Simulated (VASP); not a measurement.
Runs of VASP 6.6.1 on Si. The structure is that of space group Ibca (No. 73), or close to it. The cells are those of the table. 

| cell | gap on the mesh (eV) | pressure (GPa) | largest force (eV/Å) |
| --- | --- | --- | --- |
| a = 5.769 Å, angles 108.4, 108.4, 111.6°, 8 atoms | none | 0.0 | 0.23 |
| a = 5.786 Å, angles 112.9, 112.9, 102.8°, 8 atoms | none | 0.4 | 0.67 |
| a = 5.617 Å, angles 111.7, 111.7, 105.1°, 8 atoms | none | 9.6 | 0.80 |
| a = 5.769 Å, angles 110.6, 110.6, 107.3°, 8 atoms | none | 0.0 | 0.22 |
| a = 5.617 Å, angles 107.4, 107.4, 113.7°, 8 atoms | none | 9.6 | 0.83 |
| a = 5.785 Å, angles 106.4, 106.4, 115.8°, 8 atoms | none | (a) | 0.74 |

Alike in all rows: task single point; level PBE; potentials or basis VASP PAW PBE potentials, release 64 (Si); no spin polarisation; k mesh 10 × 10 × 10; cutoff (eV) 520; smearing gaussian 0.15 eV.

Question: Fill in the values left out.

Answer: (a) 0.3.

Caveats: semilocal functionals underestimate gaps, and a narrow one can read as zero; the stress differs along the axes, from -2 to 4 GPa (at least some runs); the stress differs along the axes, from -11 to 7 GPa (at least some runs); the stress differs along the axes, from 0 to 14 GPa (at least some runs); the stress differs along the axes, from -4 to 2 GPa (at least some runs); the stress differs along the axes, from 5 to 18 GPa (at least some runs); the stress differs along the axes, from -5 to 10 GPa (at least some runs).

A gap of «none» marks levels without a gap at the run's occupations.

Timing: 6 timed runs behind this (PBE single point; inputs of 8 atoms) took 4 to 8.1 min of wall time each (median 6.2 min), on one MPI rank of AMD EPYC 9R45 (Zen 5) or Intel Xeon 6975P-C (Granite Rapids). Launch command: `mpirun -np 1 vasp_std > vasp.out`. The hosts were shared with other jobs, which can slow a run.
